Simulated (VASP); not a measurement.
A run of VASP 6.6.1 is set up as follows.

INCAR

```
SYSTEM = Sn
PREC = Accurate
ENCUT = 400
EDIFF = 1E-8
ISMEAR = -1
SIGMA = 0.05
LREAL = .False.
LASPH = .True.
NELM = 120
ALGO = Normal
ISIF = 2
LWAVE = .False.
LCHARG = .False.
GGA = PE
LEFG = .True.
NBANDS = 21
GGA_COMPAT = .False.
```

The input KPOINTS:

```
Automatic mesh
0
Gamma
  15 15 15
  0 0 0
```

File POSCAR:

```
Sn
1.0
   -2.9158500000      2.9158500000      1.6224630000
    2.9158500000     -2.9158500000      1.6224630000
    2.9158500000      2.9158500000     -1.6224630000
Sn
2
Direct
    0.0000000000      0.0000000000      0.0000000000
    0.7500000000      0.2500000000      0.5000000000
```

Potentials or basis: VASP PAW PBE potentials, release 64 (Sn_d).

Launch:

```sh
$ cat potpaw_PBE.64/Sn_d/POTCAR > POTCAR
$ mpirun -np 1 vasp_std > vasp.out
```

Problem. Estimate the band gap on the k mesh.

Solution. Zero (bands 14 and 15 overlap by 4.32 eV).

Problem. Estimate the pressure.

Solution. 1.5 GPa.

Stress tensor (GPa, compression positive):
```
2.12 0.00 0.00
0.00 2.12 0.00
0.00 0.00 0.26
```

Caveat: the cell differs from its parent crystal (zz strain of +2 %); without QUAD_EFG the Cq values of the log hold for a quadrupole moment of 1 mb, not for the nuclei; spin-orbit coupling is left out, which moves the levels of the heavy elements.

Time and hardware: the VASP run behind this (2 atoms in its input) needed 5.4 min (wall time) on one MPI rank of virtual AMD Turin. The host was shared with other jobs.
